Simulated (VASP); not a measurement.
Set up this calculation in VASP 6.6.1, as the native input.

| Quantity | Value |
| --- | --- |
| Task | single point |
| Functional | revPBE |
| Dispersion | D4 |
| Potentials or basis | VASP PAW PBE potentials, release 64 (Al) |
| Cutoff | 500 eV |
| k mesh | 17 × 17 × 17 |
| Occupations | tetrahedron |
| Spin | no spin polarisation |
| Dipole correction | no |
| Further INCAR settings | ALGO = Normal; EDIFF = 1e-06; NBANDS = 8 |

The structure of Al lies in POSCAR:

```
Al
1.0
   -1.2740126623      1.2740126623      1.2740126623
    1.2740126623     -1.2740126623      1.2740126623
    1.2740126623      1.2740126623     -1.2740126623
Al
1
Direct
    0.0000000000      0.0000000000      0.0000000000
```

This isn't the form of Al at room conditions, which is fcc.

The input as run:

INCAR

```
SYSTEM = Al
PREC     = Accurate       ! precision mode
ENCUT    = 500            ! plane-wave cutoff, eV
EDIFF    = 1E-6           ! SCF threshold, eV
ISMEAR   = -4             ! smearing method
SIGMA    = 0.1            ! smearing width, eV
LREAL    = .False.        ! projectors in reciprocal space
LASPH    = .True.         ! aspherical terms in the spheres
NELM     = 120            ! most SCF steps
ALGO     = Normal         ! electronic algorithm
ISIF     = 2              ! what is computed and relaxed
LWAVE    = .False.        ! write WAVECAR
LCHARG   = .False.        ! write CHGCAR
GGA      = RE             ! functional
IVDW     = 13             ! dispersion correction
NBANDS   = 8              ! bands
GGA_COMPAT= .False.
```

KPOINTS

```
Automatic mesh
0
Gamma
  17 17 17
  0 0 0
```

Potentials or basis: VASP PAW PBE potentials, release 64 (Al).

The run is started by

```console
$ cat potpaw_PBE.64/Al/POTCAR > POTCAR
$ mpirun -np 1 vasp_std > vasp.out
```

Results of the run:

```
Pressure                   : 204.6 GPa
Band gap on the k mesh     : zero (an odd number of electrons rules out a gap without spin polarisation)
Dispersion energy per atom : -1.104 eV
```

Caveat: the cell stands under pressure; the dispersion term is far too large for a dense solid, which distorts pressure and volume; the PAW data sets were made with another functional, which shifts forces and pressure a little; tetrahedron occupations give inexact forces and stress in metals.

Run time: 12 s on 1 thread of Intel Xeon 8481C (shared host), peak memory 0.12 GiB.
